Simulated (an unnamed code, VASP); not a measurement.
**One calculation of TaNb2N3, two programs**

```
Ta Nb N
1.0
     5.14784    0.00000    0.00000
    -2.57392    4.45816    0.00000
     0.00000    0.00000    3.22910
Ta Nb N
1 2 3
Direct
  0.00000 0.00000 0.00000
  0.33333 0.66667 0.00000
  0.66667 0.33333 0.00000
  0.50000 0.00000 0.50000
  0.50000 0.50000 0.50000
  0.00000 0.50000 0.50000
```

Change from the starting cell: species swapped into the HfCo3B2 type (P6/mmm, No. 191).

Alike in both runs: task single point; functional PBE; k mesh 6 × 6 × 6; occupations gaussian, width 0.1 eV; no spin polarisation.

|  | VASP | unnamed code |
| --- | --- | --- |
| version | VASP 6.6.1 | unnamed code |
| potentials or method | VASP PAW PBE potentials, release 64 (Ta_pv, Nb_sv, N) | scalar-relativistic, plane waves, PAW |
| plane-wave cutoff (eV) | 520 | 420 |
| valence electrons in the cell | 52 | 54 |

```tsv
	VASP	unnamed code	unnamed code less VASP
gap on the k mesh at the Fermi level (eV)	none	none	-
pressure (GPa)	-7.0	-6.6	+0.35
traceless stress, the component that is largest in VASP (GPa)	-37.35	-37.28	+0.074
```

A gap of «none» marks a metal or a gap that the smearing closes. VASP's potentials hold 52 valence electrons a cell and the unnamed code's 54, so a difference there can come from the potentials and not from the codes.

Neither program's run includes spin-orbit coupling.

Cost of the runs:

- unnamed code: 9 s of wall time on 1 thread of an AMD EPYC (Zen 3), started by `dft run input.yaml --threads 1 --pin off --max-ram 2560MiB --backend cpu --events-out ev --progress --plain --runs-dir out`.

Each run was timed once on a host shared with other jobs, which can slow it. A time includes anything else that the run computed. The unnamed code was a development build. These times show the scale of the cost.
